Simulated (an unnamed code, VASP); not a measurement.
**Two plane-wave programs on HfO2**

```
Hf O
1.0
     0.00000    2.54904    2.54904
     2.54904    0.00000    2.54904
     2.54904    2.54904    0.00000
Hf O
1 2
Direct
  0.00000 0.00000 0.00000
  0.25000 0.25000 0.25000
  0.75000 0.75000 0.75000
```

Alike in both runs: task single point; functional PBE; k mesh 8 × 8 × 8; occupations gaussian, width 0.02 eV; no spin polarisation.

|  | VASP | unnamed code |
| --- | --- | --- |
| version | VASP 6.6.1 | unnamed code |
| potentials or method | VASP PAW PBE potentials, release 64 (Hf_pv, O) | scalar-relativistic, plane waves, PAW |
| plane-wave cutoff (eV) | 600 | 420 |
| valence electrons in the cell | 22 | 38 |

VASP gave:

```
gap on the k mesh at the Fermi level (eV) : 3.76
least direct gap on the mesh (eV)         : 3.76
pressure (GPa)                            : -3.9
```

Task: Estimate the unnamed code's values.

Result: gap on the k mesh at the Fermi level (eV): 3.75; least direct gap on the mesh (eV): 3.75; pressure (GPa): 0.0.

One of these differences is far larger than is usual between the two programs; its cause wasn't traced. VASP's potentials hold 22 valence electrons a cell and the unnamed code's 38, so a difference there can come from the potentials and not from the codes.

Spin-orbit coupling is off throughout.

Time and hardware:

- unnamed code: 1.6 s of wall time on 4 threads of an Arm Neoverse N1, started by `dft run input.yaml --threads 4 --pin off --max-ram 12288MiB --backend cpu --events-out ev --progress --plain --runs-dir out`.

Each time is that of a single run on a host shared with other jobs, which can slow it. A time includes anything else that the run computed. The unnamed code was a development build. These times show the scale of the cost.
